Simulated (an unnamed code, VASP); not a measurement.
**One calculation of SnO2, two programs**

```
CELL_PARAMETERS angstrom
4.82779 0.00000 0.00000
0.00000 4.82781 0.00000
0.00000 0.00000 3.23790
ATOMIC_POSITIONS crystal
Sn 0.49409 0.49238 0.50000
Sn 0.00592 0.99237 0.00000
O 0.24603 0.37184 0.00000
O 0.79325 0.18474 0.50000
O 0.25393 0.87181 0.50000
O 0.70671 0.68477 0.00000
```

Change from the starting cell: mode 4 frozen in at -0.252 Å and mode 7 at -0.178 Å (largest displacements).

Alike in both runs: task single point; functional PBE; k mesh 6 × 6 × 8; occupations gaussian, width 0.05 eV; no spin polarisation.

|  | VASP | unnamed code |
| --- | --- | --- |
| version | VASP 6.6.1 | unnamed code |
| potentials or method | VASP PAW PBE potentials, release 64 (Sn_d, O) | scalar-relativistic, plane waves, PAW |
| plane-wave cutoff (eV) | 520 | 520 |
| valence electrons in the cell | 52 | 52 |

|  | VASP | unnamed code | unnamed code less VASP |
| --- | --- | --- | --- |
| gap on the k mesh at the Fermi level (eV) | 0.95 | 0.97 | +0.014 |
| least direct gap on the mesh (eV) | 0.97 | 0.98 | +0.014 |
| pressure (GPa) | -2.5 | -3.0 | -0.55 |
| traceless stress, the component that is largest in VASP (GPa) | -0.66 | -0.61 | +0.053 |
| rms of the force components (eV/Å) | 0.368 | 0.373 | +0.0045 |

Atom by atom the forces differ by 0.011 eV/Å (rms over components).

How long it took:

- unnamed code: 32 s of wall time on 2 threads of an Arm Neoverse N1, started by `dft run input.yaml --threads 2 --pin off --max-ram 4096MiB --backend cpu --events-out ev --progress --plain --runs-dir out`.

Each time is that of a single run on a host shared with other jobs, which can slow it. A time includes anything else that the run computed. The unnamed code was a development build. These times show the scale of the cost.
